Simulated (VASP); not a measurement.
A run of VASP 6.6.1 is set up as follows.

The input INCAR:

```
PREC = Accurate ; ENCUT = 520
EDIFF = 1E-6 ; ISMEAR = 0
SIGMA = 0.1 ; LREAL = F
LASPH = T ; NELM = 100
ALGO = Normal ; ISIF = 2
LWAVE = F ; LCHARG = F
GGA = PE ; NBANDS = 20
```

The input KPOINTS:

```
regular mesh
0
Gamma
  6 6 4
```

Contents of POSCAR:

```
LiSiC
1.0
    1.4400192473     -4.4289152964      0.0000000000
    1.4400192473      4.4289152964      0.0000000000
    0.0000000000      0.0000000000      4.9446692445
Li Si C
2 2 2
Direct
    0.7303817799      0.2696182201      0.7500000000
    0.2696182201      0.7303817799      0.2500000000
    0.0000000000      0.0000000000      0.5000000000
    0.0000000000      0.0000000000      0.0000000000
    0.4221061839      0.5778938161      0.7500000000
    0.5778938161      0.4221061839      0.2500000000
```

Potentials or basis: VASP PAW PBE potentials, release 64 (Li_sv, Si, C).

Run with:

```bash
$ cat potpaw_PBE.64/Li_sv/POTCAR potpaw_PBE.64/Si/POTCAR potpaw_PBE.64/C/POTCAR > POTCAR
$ mpirun -np 1 vasp_std > vasp.out
```

Problem. Predict the band gap on the k mesh.

Solution. Zero (bands 11 and 12 overlap by 3.04 eV).

Problem. Predict the largest force.

Solution. 0.014 eV/Å.

Forces in eV/Å, atoms in the order of the input:
```
Li   0.000  0.004  0.000
Li   0.000 -0.004  0.000
Si   0.000  0.000  0.000
Si   0.000  0.000  0.000
C    0.000 -0.014  0.000
C    0.000  0.014  0.000
```

Caveat: the k points lie up to 0.38 Å⁻¹ apart, too coarse for converged energies and pressures of a metal.

Cost: the PBE single point behind this (6 atoms in its input) took 36 s of wall time on one MPI rank of Intel Xeon 6975P-C (Granite Rapids). The host was shared with other jobs, which can slow a run.
